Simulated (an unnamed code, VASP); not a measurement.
# FeO, level by level in two programs

```xyz
2
Lattice="0.0000 2.1697 2.1697 2.1697 0.0000 2.1697 2.1697 2.1697 0.0000" Properties=species:S:1:pos:R:3 pbc="T T T"
Fe    0.0000    0.0000    0.0000
O     2.1697    2.1697    2.1697
```

Single points on this cell with VASP 6.6.1 and the unnamed code. Each row is one pair of runs. Alike in all rows: spin: collinear, typed start; k mesh: 11 × 11 × 11; smearing: fermi-dirac, width 0.05 eV; the unnamed code's potentials, cutoff: unnamed-code PAW, 420 eV.

```csv
level,"VASP's potentials, cutoff","gap on the k mesh at the Fermi level (eV), VASP","gap on the k mesh at the Fermi level (eV), the unnamed code","pressure (GPa), VASP","pressure (GPa), the unnamed code","net moment per atom (μB), VASP","net moment per atom (μB), the unnamed code"
PBE+D4,"VASP PAW PBE potentials, release 64 (Fe_sv, O), 700 eV",none,none,-9.0,-7.9,2.00,2.00
revPBE,"VASP PAW PBE potentials, release 64 (Fe_sv, O), 700 eV",none,none,-0.8,0.3,2.00,2.00
LDA,"VASP PAW LDA potentials, release 64 (Fe_sv, O), 700 eV",none,none,-19.3,-18.5,2.00,2.00
```

Pressure (GPa): the two programs differ by at most 1.12; net moment per atom (μB): the two programs differ by at most 0.001.

A gap of «none» marks a metal or a gap that the smearing closes.

Wall times: revPBE single point in the unnamed code, 1.8 s on 2 threads. Between them, the runs used 1 to 2 threads of various Arm Neoverse and Intel Xeon processors. Each time covers all that its run computed. The hosts were shared, and the unnamed code was a development build.
